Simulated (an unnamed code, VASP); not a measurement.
One calculation of Ga, two programs

```
Ga
1.0
     0.00000    2.93920    2.93920
     2.93920    0.00000    2.93920
     2.93920    2.93920    0.00000
Ga
2
Direct
  0.87500 0.87500 0.87500
  0.12500 0.12500 0.12500
```

Alike in both runs: functional PBE; k mesh 12 × 12 × 12; occupations fermi-dirac, width 0.05 eV; no spin polarisation.

The unnamed code relaxed the structure, and its values are those at the end. VASP's run is a single point on that final structure, the one shown.

|  | VASP | unnamed code |
| --- | --- | --- |
| version | VASP 6.6.1 | unnamed code |
| potentials or method | VASP PAW PBE potentials, release 64 (Ga_d), cutoff 520 eV | all-electron LAPW, scalar-relativistic |

The unnamed code gave:

```
pressure (GPa) : 0.0
```

Q: Which values does VASP return?

A: Pressure (GPa): 0.1.

The unnamed code ran all-electron here, and VASP with PAW potentials.

How long it took:

|  | unnamed code | VASP |
| --- | --- | --- |
| wall time | 46 s | not given |
| run on | 1 thread | 1 core |
| processor | Arm Neoverse V1 | Intel Xeon 8259CL |
| launch command | `dft run input.yaml --threads 1 --pin off --max-ram 3072MiB --backend cpu --events-out ev --progress --plain --runs-dir out` | `mpirun -np 1 vasp_std > vasp.out` |

Each run was timed once on a shared host, so it is rough. The unnamed code's time covers its whole relaxation, of 2 steps. The unnamed code was a development build. These times show the scale of the cost.
